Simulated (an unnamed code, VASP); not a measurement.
**One calculation of BN, two programs**

```
B N
1.0
     2.45700    0.00000    0.00000
    -1.22850    2.12782    0.00000
     0.00000    0.00000   28.00000
B N
1 1
Direct
  0.33333 0.66667 0.51275
  0.66667 0.33333 0.48725
```

Alike in both runs: task single point; functional r2SCAN; k mesh 12 × 12 × 1; occupations gaussian, width 0.02 eV; no spin polarisation.

|  | VASP | unnamed code |
| --- | --- | --- |
| version | VASP 6.6.1 | unnamed code |
| potentials or method | VASP PAW PBE potentials, release 64 (B, N), cutoff 580 eV | scalar-relativistic, plane waves, PAW |
| valence electrons in the cell | 8 | 8 |

|  | VASP | unnamed code | unnamed code less VASP |
| --- | --- | --- | --- |
| gap on the k mesh at the Fermi level (eV) | none | none | - |
| rms of the force components (eV/Å) | 6.001 | 6.025 | +0.0231 |
| work function, face that differs most (eV) | 2.85 | 2.85 | +0.006 |

VASP's potentials were made for PBE, not for r2SCAN. Atom by atom the forces differ by 0.023 eV/Å (rms over components). A gap of «none» marks a metal or a gap that the smearing closes. With one functional, cell and mesh, what is left measures potentials, basis and numerics.

Cost of the runs:

|  | VASP | unnamed code |
| --- | --- | --- |
| wall time | not given | 2.9 s |
| run on | 1 core | 4 threads |
| processor | AMD EPYC 9R45 (Zen 5) | Arm Neoverse V1 |
| launch command | `mpirun -np 1 vasp_std > vasp.out` | `dft run input.yaml --threads 4 --pin off --max-ram 12288MiB --backend cpu --events-out ev --progress --plain --runs-dir out` |

Each run was timed once on a host shared with other jobs, which can slow it. A run may also have computed things that aren't shown. The unnamed code was a development build.
